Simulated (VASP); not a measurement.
# C (Fd-3m) in VASP: settings compared, part 3 of 3

VASP 6.6.1.

## Step 4: Relaxation of cell and atoms, PBEsol

This run uses another cell than the first one, of 5.67 Å³/atom.

The input, INCAR:

```
PREC     = Accurate       # precision mode
ENCUT    = 600            # plane-wave cutoff, eV
EDIFF    = 1E-7           # SCF threshold, eV
ISMEAR   = -1             # smearing method
SIGMA    = 0.01           # smearing width, eV
LREAL    = False          # projectors in reciprocal space
LASPH    = True           # aspherical terms in the spheres
NELM     = 120            # most SCF steps
ALGO     = Normal         # electronic algorithm
ISIF     = 3              # what is computed and relaxed
LWAVE    = False          # write WAVECAR
LCHARG   = False          # write CHGCAR
GGA      = PS             # functional
IBRION   = 2              # ionic algorithm
NSW      = 80             # ionic steps
EDIFFG   = -0.01          # ionic threshold
GGA_COMPAT= False        
NELMIN   = 4
```

The input, KPOINTS:

```
regular mesh
0
Gamma
  13 13 13
```

The input, POSCAR:

```
C
1.0
    0.0000000000      1.7833950000      1.7833950000
    1.7833950000      0.0000000000      1.7833950000
    1.7833950000      1.7833950000      0.0000000000
C
2
Direct
    0.0000000000      0.0000000000      0.0000000000
    0.2500000000      0.2500000000      0.2500000000
```

Potentials or basis: VASP PAW PBE potentials, release 64 (C).

Launch:

```console
cat potpaw_PBE.64/C/POTCAR > POTCAR
mpirun -np 1 vasp_std > vasp.out
```

OUTCAR:

```text
PREC = Accurate
   ENCUT = 600
   EDIFF = 1E-7
   ISMEAR = -1
   LREAL = False
   LASPH = True
   NELM = 120
   ISIF = 3
   GGA = PS
   IBRION = 2
   NSW = 80
   EDIFFG = -0.01
   NELMIN = 4

 ion  position               nearest neighbor table
   1  0.000  0.000  0.000-   2 1.54   2 1.54   2 1.54   2 1.54
   2  0.250  0.250  0.250-   1 1.54   1 1.54   1 1.54   1 1.54

  LATTYP: Found a face centered cubic cell.
 ALAT       =     3.5667900000

  Lattice vectors:

 A1 = (   0.0000000000,   1.7833950000,   1.7833950000)
 A2 = (   1.7833950000,   0.0000000000,   1.7833950000)
 A3 = (   1.7833950000,   1.7833950000,   0.0000000000)

Analysis of symmetry for initial positions (statically):
=====================================================================
 Subroutine PRICEL returns:
 Original cell was already a primitive cell.

 Routine SETGRP: Setting up the symmetry group for a
 face centered cubic supercell.

 Subroutine GETGRP returns: Found 48 space group operations
 (whereof 24 operations were pure point group operations)
 out of a pool of 48 trial point group operations.

The static configuration has the point symmetry T_d .
 The point group associated with its full space group is O_h .

Analysis of symmetry for dynamics (positions and initial velocities):
=====================================================================
 Subroutine PRICEL returns:
 Original cell was already a primitive cell.

 Routine SETGRP: Setting up the symmetry group for a
 face centered cubic supercell.

 Subroutine GETGRP returns: Found 48 space group operations
 (whereof 24 operations were pure point group operations)
 out of a pool of 48 trial point group operations.

The dynamic configuration has the point symmetry T_d .
 The point group associated with its full space group is O_h .

 Subroutine INISYM returns: Found 48 space group operations
 (whereof 24 operations are pure point group operations),
 and found     1 'primitive' translations

----------------------------------------------------------------------------------------

                                     Primitive cell

  volume of cell :      11.3442

  direct lattice vectors                    reciprocal lattice vectors
     0.000000000  1.783395000  1.783395000    -0.280364137  0.280364137  0.280364137
     1.783395000  0.000000000  1.783395000     0.280364137 -0.280364137  0.280364137
     1.783395000  1.783395000  0.000000000     0.280364137  0.280364137 -0.280364137

  length of vectors
     2.522101396  2.522101396  2.522101396     0.485604930  0.485604930  0.485604930

  position of ions in fractional coordinates (direct lattice)
     0.000000000  0.000000000  0.000000000
     0.250000000  0.250000000  0.250000000

  ion indices of the primitive-cell ions
   primitive index   ion index
                 1           1
                 2           2

----------------------------------------------------------------------------------------

 KPOINTS: regular mesh

Automatic generation of k-mesh.
 Grid dimensions read from file:
 generate k-points for:   13   13   13

 Generating k-lattice:

  Cartesian coordinates                     Fractional coordinates (reciprocal lattice)
    -0.021566472  0.021566472  0.021566472     0.076923077  0.000000000  0.000000000
     0.021566472 -0.021566472  0.021566472     0.000000000  0.076923077  0.000000000
     0.021566472  0.021566472 -0.021566472     0.000000000  0.000000000  0.076923077

  Length of vectors
     0.037354225  0.037354225  0.037354225

  Shift w.r.t. Gamma in fractional coordinates (k-lattice)
     0.000000000  0.000000000  0.000000000

 Subroutine IBZKPT returns following result:
 ===========================================

 Found     84 irreducible k-points:

 Following reciprocal coordinates:
            Coordinates               Weight
  0.000000  0.000000  0.000000      1.000000
  0.076923  0.000000  0.000000      8.000000
  0.153846  0.000000  0.000000      8.000000
  0.230769  0.000000  0.000000      8.000000
  0.307692  0.000000  0.000000      8.000000
  0.384615  0.000000  0.000000      8.000000
[... 16 lines left out ...]
  0.384615  0.153846  0.000000     24.000000
  0.461538  0.153846  0.000000     24.000000
 [... further k-points ...]
   k-points           NKPTS =     84   k-points in BZ     NKDIM =     84   number of bands    NBANDS=      8
   number of dos      NEDOS =    301   number of ions     NIONS =      2
   total plane-waves  NPLWV =   8000
   dimension x,y,z NGX =    20 NGY =   20 NGZ =   20
   dimension x,y,z NGXF=    40 NGYF=   40 NGZF=   40
   ions per type =               2
   NGX,Y,Z   is equivalent  to a cutoff of  13.18, 13.18, 13.18 a.u.
   NGXF,Y,Z  is equivalent  to a cutoff of  26.37, 26.37, 26.37 a.u.
 SYSTEM =  unknown system
   PREC   = accura    normal or accurate (medium, high low for compatibility)
   ISTART =      0    job   : 0-new  1-cont  2-samecut
   ICHARG =      2    charge: 1-file 2-atom 10-const
   ISPIN  =      1    spin polarized calculation?
   LNONCOLLINEAR =      F non collinear calculations
   LSORBIT =      F    spin-orbit coupling
   LASPH  =      T    aspherical Exc in radial PAW
   ENCUT  =  600.0 eV  44.10 Ry    6.64 a.u.   5.04  5.04  5.04*2*pi/ulx,y,z
   NELM   =    120;   NELMIN=  4; NELMDL= -5     # of ELM steps
   EDIFF  = 0.1E-06   stopping-criterion for ELM
   LREAL  =      F    real-space projection
   EDIFFG = -.1E-01   stopping-criterion for IOM
   NSW    =     80    number of steps for IOM
   IBRION =      2    ionic relax: 0-MD 1-quasi-New 2-CG
   NFREE  =      1    steps in history (QN), initial steepest desc. (CG)
   ISIF   =      3    stress and relaxation
   ISYM   =      2    0-nonsym 1-usesym 2-fastsym
   POTIM  = 0.5000    time-step for ionic-motion
   TEBEG  =    0.0;   TEEND  =   0.0 temperature during run
   PSTRESS=    0.0 pullay stress
   NELECT =       8.0000    total number of electrons
   NUPDOWN=      -1.0000    fix difference up-down
   EMIN   =  10.00;   EMAX   =-10.00  energy-range for DOS
   EFERMI =   0.00;   METHOD = LEGACY
   ISMEAR =    -1;   SIGMA  =   0.01  broadening in eV -4-tet -1-fermi 0-gaus
   EFERMI_NEDOS =   21; number of points for ismear=-14 and -15
   IALGO  =     38    algorithm
   IMIX   =      4    mixing-type and parameters
     AMIX     =   0.40;   BMIX     =  1.00
     AMIX_MAG =   1.60;   BMIX_MAG =  1.00
  volume/ion in A,a.u.               =       5.67        38.28
  Fermi-wavevector in a.u.,A,eV,Ry     =   1.457183  2.753676 28.890351  2.123381
  Thomas-Fermi vector in A             =   2.574014
   LORBIT       =      0    0 simple, 1 ext, 2 COOP (PROOUT), +10 PAW based schemes
   GGA     = PS    functional components
   LHFCALC =     F    Hartree Fock is set to
   AEXX    =    0.0000 exact exchange contribution
   IVDW    =     0    specifies the selected vdW correction
   LEPSILON=     F    determine dielectric tensor
   LRPA    =     F    only Hartree local field effects (RPA)
 conjugate gradient relaxation of ions
 non-spin polarized calculation
  energy-cutoff  :      600.00
  volume of cell :       11.34
 maximum number of plane-waves:       388
   NGX =  9   NGY =  9   NGZ =  9

--------------------------------------- Ionic step        1  -------------------------------------------

 number of electron       7.9999999 magnetization

 Free energy of the ion-electron system (eV)
  ---------------------------------------------------
  ext. energy  EPLUGINS =         0.00000000
  ---------------------------------------------------
  free energy    TOTEN  =       -19.25321830 eV

  energy without entropy =      -19.25321830  energy(sigma->0) =      -19.25321830

 E-fermi :   9.9316     XC(G=0): -13.4326

 val. band max:        9.7074806075   @ k =   0.0000   0.0000   0.0000
 cond. band min:      13.7197005503   @ k =   0.3846   0.3846   0.0000
 fundamental gap:      4.0122199428
 Fermi energy:         9.9315598232

 k-point     1 :       0.0000    0.0000    0.0000
  band No.  band energies     occupation
      1     -11.8132      2.00000
      2       9.7075      2.00000
      3       9.7075      2.00000
      4       9.7075      2.00000
      5      15.2468      0.00000
      6      15.2468      0.00000
      7      15.2468      0.00000
      8      23.0747      0.00000
[... 322 lines left out ...]
  energy  without entropy=      -19.2522348679  energy(sigma->0) =      -19.25223487

--------------------------------------- Ionic step        3  -------------------------------------------

 number of electron       7.9999999 magnetization

 Free energy of the ion-electron system (eV)
  ---------------------------------------------------
  ext. energy  EPLUGINS =         0.00000000
  ---------------------------------------------------
  free energy    TOTEN  =       -19.25479452 eV

  energy without entropy =      -19.25479452  energy(sigma->0) =      -19.25479452

 E-fermi :  10.1060     XC(G=0): -13.4820

 val. band max:        9.8526537432   @ k =   0.0000   0.0000   0.0000
 cond. band min:      13.8868895136   @ k =   0.3846   0.3846   0.0000
 fundamental gap:      4.0342357704
 Fermi energy:        10.1059633394

 k-point     1 :       0.0000    0.0000    0.0000
  band No.  band energies     occupation
      1     -11.8030      2.00000
      2       9.8527      2.00000
      3       9.8527      2.00000
      4       9.8527      2.00000
      5      15.4195      0.00000
      6      15.4195      0.00000
      7      15.4195      0.00000
      8      23.4486      0.00000
[... 282 lines left out ...]
  FREE ENERGIE OF THE ION-ELECTRON SYSTEM (eV)
  ---------------------------------------------------
  free  energy   TOTEN  =       -19.2547945225 eV

  energy  without entropy=      -19.2547945225  energy(sigma->0) =      -19.25479452

 reached required accuracy - stopping structural energy minimisation
```

It took 10 s on 1 thread of Intel Xeon Platinum 8488C (Sapphire Rapids), shared host; peak memory 0.12 GiB.

Results:

```
Free energy                           : -19.2548 eV
Relaxed volume                        : 5.62 Å³/atom
Relaxed cell                          : a = 2.514 Å, b = 2.514 Å, c = 2.514 Å, α = 60.00°, β = 60.00°, γ = 60.00°
Space group after relaxing (to 0.1 Å) : Fd-3m (No. 227)
Energy gained by relaxing             : 0.8 meV/atom
Ionic steps                           : 3
Pressure after relaxing               : 0.0 GPa
Band gap on the k mesh                : 4.03 eV (least direct gap 5.57 eV)
```

Step by step:
| step | energy change (eV) | largest force (eV/Å) | pressure (GPa) | volume (Å³) |
| --- | --- | --- | --- | --- |
| 1 | 0.0000 | 0.0000 | -4.42 | 11.34 |
| 2 | 0.0010 | 0.0000 | 5.85 | 11.09 |
| 3 | -0.0016 | 0.0000 | -0.01 | 11.23 |

Final structure:
```cif
data_structure
_symmetry_space_group_name_H-M 'P 1'
_symmetry_Int_Tables_number 1
_cell_length_a 2.5137
_cell_length_b 2.5137
_cell_length_c 2.5137
_cell_angle_alpha 60.000
_cell_angle_beta 60.000
_cell_angle_gamma 60.000
_cell_volume 11.23
loop_
_atom_site_label
_atom_site_type_symbol
_atom_site_fract_x
_atom_site_fract_y
_atom_site_fract_z
_atom_site_occupancy
C1 C 0.00000 0.00000 0.00000 1
C2 C 0.25000 0.25000 0.25000 1
```

Levels at points of the mesh, in eV from the valence-band top:
```csv
k point,band 2,band 3,band 4,band 5,band 6,band 7
"(0.00, 0.00, 0.00)",0.00,0.00,0.00,5.57,5.57,5.57
```

Caveat: the PAW data sets were made with another functional, which shifts forces and pressure a little; an odd mesh through Γ misses points on the zone boundary, where band edges can lie.

## Step 5: Overview

| task | level | potentials or basis | cell | gap on the mesh (eV) | pressure (GPa) | relaxed volume (Å³/atom) |
| --- | --- | --- | --- | --- | --- | --- |
| single point | PBEsol | VASP PAW PBE potentials, release 64 (C) | a = 2.513 Å, angles 60.0°, 2 atoms | 4.04 | 0.4 | - |
| relaxation of cell and atoms | LDA | VASP PAW LDA potentials, release 64 (C) | relaxed from a = 2.522 Å, angles 60.0°, 2 atoms | 4.17 | -0.1 | 5.52 |
| relaxation of cell and atoms | PBEsol | VASP PAW PBE potentials, release 64 (C) | relaxed from a = 2.522 Å, angles 60.0°, 2 atoms | 4.03 | 0.0 | 5.62 |

Alike in all rows: no spin polarisation; k mesh 13 × 13 × 13; cutoff (eV) 600; smearing fermi-dirac 0.01 eV.

Caveats: an odd mesh through Γ misses points on the zone boundary, where band edges can lie; the PAW data sets were made with another functional, which shifts forces and pressure a little (at least some runs).

Total energies depend on the potentials used, so only differences within one code and one set of settings carry meaning.
